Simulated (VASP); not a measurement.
# AlAs (b) (Imm2) in VASP: notebook, part 2 of 2

VASP 6.6.1.

## (3) Single point, PBEsol

This run uses another cell than the first one, of 22.72 Å³/atom, 0.998 times its volume.

Input file INCAR:

```
PREC = Accurate ; ENCUT = 500
EDIFF = 1E-6 ; ISMEAR = 0
SIGMA = 0.02 ; LREAL = F
LASPH = T ; NELM = 120
ALGO = Normal ; ISIF = 2
LWAVE = F ; LCHARG = F
GGA = PS ; NBANDS = 16
GGA_COMPAT = F
```

Input file KPOINTS:

```
Automatic mesh
0
Gamma
  8 6 8
```

Input file POSCAR:

```
AlAs
1.0
    3.9964148400      0.0000000000      0.0000000000
    0.0000000000      5.6517840676      0.0000000000
    0.0000000000      0.0000000000      4.0234628039
Al As
2 2
Direct
    0.0000000000      0.0005277055      0.0000000000
    0.5000000000      0.5005277055      0.5000000000
    0.0000000000      0.2494722945      0.5000000000
    0.5000000000      0.7494722945      0.0000000000
```

Potentials or basis: VASP PAW PBE potentials, release 64 (Al, As).

Started as:

```console
$ cat potpaw_PBE.64/Al/POTCAR potpaw_PBE.64/As/POTCAR > POTCAR
$ mpirun -np 1 vasp_std > vasp.out
```

OUTCAR:

```text
PREC = Accurate
   ENCUT = 500
   EDIFF = 1E-6
   ISMEAR = 0
   LREAL = F
   LASPH = T
   NELM = 120
   ISIF = 2
   GGA = PS

 ion  position               nearest neighbor table
   1  0.000  0.001  0.000-   4 2.45   4 2.45   3 2.45   3 2.45
   2  0.500  0.501  0.500-   3 2.45   3 2.45   4 2.45   4 2.45
   3  0.000  0.249  0.500-   2 2.45   2 2.45   1 2.45   1 2.45
   4  0.500  0.749  0.000-   1 2.45   1 2.45   2 2.45   2 2.45

  LATTYP: Found a simple orthorhombic cell.
 ALAT       =     3.9964148400
 B/A-ratio  =     1.0067680571
 C/A-ratio  =     1.4142135624

  Lattice vectors:

 A1 = (  -3.9964148400,   0.0000000000,   0.0000000000)
 A2 = (   0.0000000000,   0.0000000000,   4.0234628039)
 A3 = (   0.0000000000,   5.6517840676,   0.0000000000)

Analysis of symmetry for initial positions (statically):
=====================================================================
 Subroutine PRICEL returns following result:

  LATTYP: Found a body centered orthorhombic cell.
 ALAT       =     3.9964148400
 B/A-ratio  =     1.0067680571
 C/A-ratio  =     1.4142135624

  Lattice vectors:

 A1 = (   1.9982074200,   2.8258920338,   2.0117314020)
 A2 = (  -1.9982074200,   2.8258920338,  -2.0117314020)
 A3 = (  -1.9982074200,  -2.8258920338,   2.0117314020)

   2 primitive cells build up your supercell.

 Routine SETGRP: Setting up the symmetry group for a
 simple orthorhombic supercell.

 Subroutine GETGRP returns: Found  4 space group operations
 (whereof  4 operations were pure point group operations)
 out of a pool of  8 trial point group operations.

The static configuration has the point symmetry C_2v.

Analysis of symmetry for dynamics (positions and initial velocities):
=====================================================================
 Subroutine PRICEL returns following result:

  LATTYP: Found a body centered orthorhombic cell.
 ALAT       =     3.9964148400
[... 132 lines left out ...]
   EFERMI =   0.00;   METHOD = LEGACY
   ISMEAR =     0;   SIGMA  =   0.02  broadening in eV -4-tet -1-fermi 0-gaus
   EFERMI_NEDOS =   21; number of points for ismear=-14 and -15
   IALGO  =     38    algorithm
   IMIX   =      4    mixing-type and parameters
     AMIX     =   0.40;   BMIX     =  1.00
     AMIX_MAG =   1.60;   BMIX_MAG =  1.00
  volume/ion in A,a.u.               =      22.72       153.32
  Fermi-wavevector in a.u.,A,eV,Ry     =   0.917549  1.733917 11.454703  0.841897
  Thomas-Fermi vector in A             =   2.042531
   LORBIT       =      0    0 simple, 1 ext, 2 COOP (PROOUT), +10 PAW based schemes
   GGA     = PS    functional components
   LHFCALC =     F    Hartree Fock is set to
   AEXX    =    0.0000 exact exchange contribution
   IVDW    =     0    specifies the selected vdW correction
   LEPSILON=     F    determine dielectric tensor
   LRPA    =     F    only Hartree local field effects (RPA)
 non-spin polarized calculation
 Gauss-broadening in eV      SIGMA  =   0.02
  energy-cutoff  :      500.00
  volume of cell :       90.88
 maximum number of plane-waves:      2337
 NGX is ok and might be reduce to    30
   NGX = 15   NGY = 21   NGZ = 15

 number of electron      16.0000002 magnetization

 Free energy of the ion-electron system (eV)
  ---------------------------------------------------
  ext. energy  EPLUGINS =         0.00000000
  ---------------------------------------------------
  free energy    TOTEN  =       -20.12955901 eV

  energy without entropy =      -20.12955901  energy(sigma->0) =      -20.12955901

 E-fermi :   3.9011     XC(G=0):  -9.1884

 val. band max:        3.8083863897   @ k =   0.0000   0.0000   0.0000
 cond. band min:       5.0941439122   @ k =   0.0000   0.0000   0.0000
 fundamental gap:      1.2857575225
 Fermi energy:         3.9011453824

 k-point     1 :       0.0000    0.0000    0.0000
  band No.  band energies     occupation
      1      -8.0913      2.00000
      2      -6.1127      2.00000
      3      -1.6369      2.00000
      4       1.5481      2.00000
      5       1.6280      2.00000
      6       3.7507      2.00000
[... 433 lines left out ...]
      3      -1.1994      2.00000
      4       0.0121      2.00000
      5       0.4146      2.00000
      6       1.8338      2.00000
[... 8 lines left out ...]
     15      10.2615      0.00000
     16      11.5506      0.00000

 [... further k-points ...]
[... 5 lines left out ...]
  --------------------------------------------------------------------------------------
  -------------------------------------------------------------------------------------
  Total        0.5478383      0.4372557      0.1533491      0.0000000      0.0000000      0.0000000
  in kB        9.6584369      7.7088556      2.7035588      0.0000000      0.0000000      0.0000000
  external PRESSURE =       6.6902838 kB  Pullay stress =       0.0000000 kB

 VOLUME and BASIS-vectors are now :
 -----------------------------------------------------------------------------
  energy-cutoff  :      500.00
  volume of cell :       90.88
      direct lattice vectors                 reciprocal lattice vectors
     3.996414840  0.000000000  0.000000000     0.250224274  0.000000000  0.000000000
     0.000000000  5.651784068  0.000000000     0.000000000  0.176935281  0.000000000
     0.000000000  0.000000000  4.023462804     0.000000000  0.000000000  0.248542126

 POSITION                                       TOTAL-FORCE (eV/Angst)
 -----------------------------------------------------------------------------------
      0.00000      0.00298      0.00000         0.000000      0.000070      0.000000
      1.99821      2.82887      2.01173         0.000000      0.000070      0.000000
      0.00000      1.40996      2.01173         0.000000     -0.000070      0.000000
      1.99821      4.23586      0.00000        -0.000000     -0.000070      0.000000
 -----------------------------------------------------------------------------------
    total drift:                                0.000000      0.000041      0.000000

  FREE ENERGIE OF THE ION-ELECTRON SYSTEM (eV)
  ---------------------------------------------------
  free  energy   TOTEN  =       -20.1295590108 eV

  energy  without entropy=      -20.1295590108  energy(sigma->0) =      -20.12955901
```

OSZICAR:

```text
N       E                     dE             d eps       ncg     rms          rms(c)
DAV:   1     0.364797066435E+02    0.36480E+02   -0.54289E+03  3200   0.756E+02
DAV:   2    -0.175344265921E+02   -0.54014E+02   -0.48724E+02  4376   0.120E+02
DAV:   3    -0.206314449054E+02   -0.30970E+01   -0.30824E+01  4360   0.293E+01
DAV:   4    -0.206633614257E+02   -0.31917E-01   -0.31914E-01  3832   0.362E+00
DAV:   5    -0.206640306971E+02   -0.66927E-03   -0.66927E-03  4712   0.524E-01    0.462E+00
DAV:   6    -0.202264083339E+02    0.43762E+00   -0.42220E-01  3808   0.290E+00    0.262E+00
DAV:   7    -0.201328685782E+02    0.93540E-01   -0.25270E-01  4088   0.220E+00    0.858E-01
DAV:   8    -0.201293898580E+02    0.34787E-02   -0.15930E-02  3480   0.663E-01    0.142E-01
DAV:   9    -0.201294843690E+02   -0.94511E-04   -0.67822E-04  4112   0.158E-01    0.600E-02
DAV:  10    -0.201295603906E+02   -0.76022E-04   -0.12287E-04  3664   0.619E-02    0.107E-02
DAV:  11    -0.201295599721E+02    0.41852E-06   -0.13491E-05  4088   0.181E-02    0.104E-02
DAV:  12    -0.201295586918E+02    0.12802E-05   -0.25928E-06  3800   0.778E-03    0.186E-03
DAV:  13    -0.201295590108E+02   -0.31895E-06   -0.46675E-07  2080   0.342E-03
   1 F= -.20129559E+02 E0= -.20129559E+02  d E =-.133920E-13
```

Run time: 86 s. Hardware: 1 thread of Intel Xeon Platinum 8259CL at 2.50GHz (Skylake/Cascade Lake), shared host; peak memory 0.27 GiB.

What came out:

```yaml
Free_energy: -20.1296 eV
Pressure: 0.7 GPa
Band_gap_on_the_k_mesh: 1.29 eV
```

Levels at points of the mesh, in eV from the valence-band top:
| k point | band 4 | band 5 | band 6 | band 7 | band 8 | band 9 | band 10 | band 11 | band 12 | band 13 |
| --- | --- | --- | --- | --- | --- | --- | --- | --- | --- | --- |
| (0.00, 0.00, 0.00) | -2.26 | -2.18 | -0.06 | -0.01 | 0.00 | 1.29 | 1.94 | 2.18 | 4.20 | 4.23 |
| (0.50, 0.00, 0.00) | -4.57 | -2.90 | -2.90 | -0.97 | -0.97 | 3.25 | 3.25 | 5.62 | 5.62 | 5.82 |
| (0.00, 0.50, 0.00) | -3.24 | -1.42 | -1.42 | -1.35 | -1.35 | 2.47 | 2.47 | 3.67 | 3.67 | 6.76 |
| (0.50, 0.50, 0.00) | -5.61 | -0.89 | -0.89 | -0.84 | -0.84 | 2.02 | 2.02 | 4.56 | 4.56 | 4.62 |
| (0.00, 0.00, 0.50) | -4.58 | -2.91 | -2.91 | -0.91 | -0.91 | 3.33 | 3.33 | 5.69 | 5.69 | 5.86 |
| (0.50, 0.00, 0.50) | -5.47 | -2.20 | -2.20 | -2.20 | -2.20 | 1.30 | 1.30 | 2.20 | 2.20 | 10.21 |
| (0.00, 0.50, 0.50) | -5.63 | -0.83 | -0.83 | -0.83 | -0.83 | 2.08 | 2.08 | 4.62 | 4.62 | 4.63 |
| (0.50, 0.50, 0.50) | -5.11 | -3.23 | -3.23 | -2.88 | -2.88 | 4.23 | 4.23 | 5.61 | 5.61 | 5.65 |

Caveat: the PAW data sets were made with another functional, which shifts forces and pressure a little. A k mesh can miss the band edges.

## (4) Single point, PBEsol

Input file INCAR:

```
SYSTEM = AlAs
ALGO = Normal
EDIFF = 1E-6
ENCUT = 500
GGA = PS
GGA_COMPAT = .False.
ISIF = 2
ISMEAR = 0
LASPH = .True.
LCHARG = .False.
LREAL = .False.
LWAVE = .False.
NBANDS = 16
NELM = 120
PREC = Accurate
SIGMA = 0.02
```

Input file KPOINTS:

```
k-points
0
Gamma
  8 6 8
  0 0 0
```

Input file POSCAR:

```
AlAs
1.0
    3.9964148400      0.0000000000      0.0000000000
    0.0000000000      5.6517840676      0.0000000000
    0.0000000000      0.0000000000      4.0323195183
Al As
2 2
Direct
    0.0000000000      0.0000000000      0.0000000000
    0.5000000000      0.5000000000      0.5000000000
    0.0000000000      0.2500000000      0.5000000000
    0.5000000000      0.7500000000      0.0000000000
```

Started as:

```console
$ cat potpaw_PBE.64/Al/POTCAR potpaw_PBE.64/As/POTCAR > POTCAR
$ mpirun -np 1 vasp_std > vasp.out
```

Wall time 87 s (1 thread of Intel Xeon Platinum 8259CL at 2.50GHz (Skylake/Cascade Lake), shared host); peak memory 0.27 GiB.

The run converged. Its results:

| Property | Result |
| --- | --- |
| Free energy | -20.1291 eV |
| Pressure | 0.5 GPa |
| Largest force | 0.073 eV/Å |
| Band gap on the k mesh | 1.30 eV |

Forces on the atoms (eV/Å):
```
Al   0.000  0.073  0.000
Al   0.000  0.073  0.000
As   0.000 -0.073  0.000
As   0.000 -0.073  0.000
```

Stress tensor (GPa, compression positive):
```
 1.13  0.00  0.00
 0.00  0.65  0.00
 0.00  0.00 -0.24
```

Levels at points of the mesh, in eV from the valence-band top:
```
           k point  band 6  band 7  band 8  band 9  band 10  band 11
(0.00, 0.00, 0.00)   -0.04    0.00    0.00    1.30     1.93     2.18
(0.50, 0.00, 0.00)   -2.88   -0.95   -0.95    3.26     3.26     5.62
(0.00, 0.50, 0.00)   -1.41   -1.34   -1.34    2.48     2.48     3.68
(0.50, 0.50, 0.00)   -0.87   -0.84   -0.84    2.02     2.02     4.55
(0.00, 0.00, 0.50)   -2.90   -0.91   -0.91    3.33     3.33     5.70
(0.50, 0.00, 0.50)   -2.18   -2.18   -2.18    1.32     1.32     2.22
(0.00, 0.50, 0.50)   -0.84   -0.80   -0.80    2.09     2.09     4.62
(0.50, 0.50, 0.50)   -3.22   -2.86   -2.86    4.24     4.24     5.62
```

Caveat: the PAW data sets were made with another functional, which shifts forces and pressure a little. A k mesh can miss the band edges.

## (5) The runs side by side

```tsv
cell	k mesh	smearing	gap on the mesh (eV)	pressure (GPa)	largest force (eV/Å)
a = 3.996, b = 5.652, c = 4.032 Å, 4 atoms	4 × 4 × 4	gaussian 0.1 eV	1.29	0.6	0.07
a = 3.996, b = 5.652, c = 4.023 Å, 4 atoms	8 × 6 × 8	gaussian 0.02 eV	1.29	0.7	-
a = 3.996, b = 5.652, c = 4.032 Å, 4 atoms	8 × 6 × 8	gaussian 0.02 eV	1.30	0.5	0.07
```

Alike in all rows: task single point; level PBEsol; potentials or basis VASP PAW PBE potentials, release 64 (Al, As); no spin polarisation; cutoff (eV) 500.

Caveats: the PAW data sets were made with another functional, which shifts forces and pressure a little.

Total energies depend on the potentials used, so only differences within one code and one set of settings carry meaning.
